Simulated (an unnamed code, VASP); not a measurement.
**One calculation of Ag, two programs**

```
Ag
1.0
     3.34836    1.93318    5.71031
    -3.34836    1.93318    5.71031
     0.00000   -3.86636    5.71031
Ag
12
Cartesian
  -2.1544 1.2438 3.8487
  0.0000 -2.4877 3.8487
  2.1544 1.2438 3.8487
  2.1544 -1.2438 13.2822
  -2.1544 -1.2438 13.2822
  0.0000 2.4877 13.2822
  -1.3709 0.7915 6.1269
  0.0000 -1.5830 6.1269
  1.3709 0.7915 6.1269
  1.3709 -0.7915 11.0040
  -1.3709 -0.7915 11.0040
  0.0000 1.5830 11.0040
```

Alike in both runs: task relaxation of cell and atoms; functional PBE; k mesh 3 × 3 × 3; occupations gaussian, width 0.1 eV; no spin polarisation.

|  | VASP | unnamed code |
| --- | --- | --- |
| version | VASP 6.6.1 | unnamed code |
| potentials or method | VASP PAW PBE potentials, release 64 (Ag), cutoff 600 eV | scalar-relativistic, plane waves, PAW |
| valence electrons in the cell | 132 | 228 |

VASP gave:

```
gap on the k mesh at the Fermi level, each at its own relaxed structure (eV) : none
relaxed volume (Å³/atom)                                                     : 26.10
relaxed cell length with the largest relative difference (Å)                 : 7.872
```

Task: What did the unnamed code give for the same quantities?

Result: gap on the k mesh at the Fermi level, each at its own relaxed structure (eV): none; relaxed volume (Å³/atom): 25.95; relaxed cell length with the largest relative difference (Å): 7.887.

A gap of «none» marks a metal or a gap that the smearing closes. VASP's potentials hold 132 valence electrons a cell and the unnamed code's 228, so a difference there can come from the potentials and not from the codes.

The k mesh is coarse, so the values compare programs but aren't converged. Noted on VASP's run: the volume moved by over 15 %.
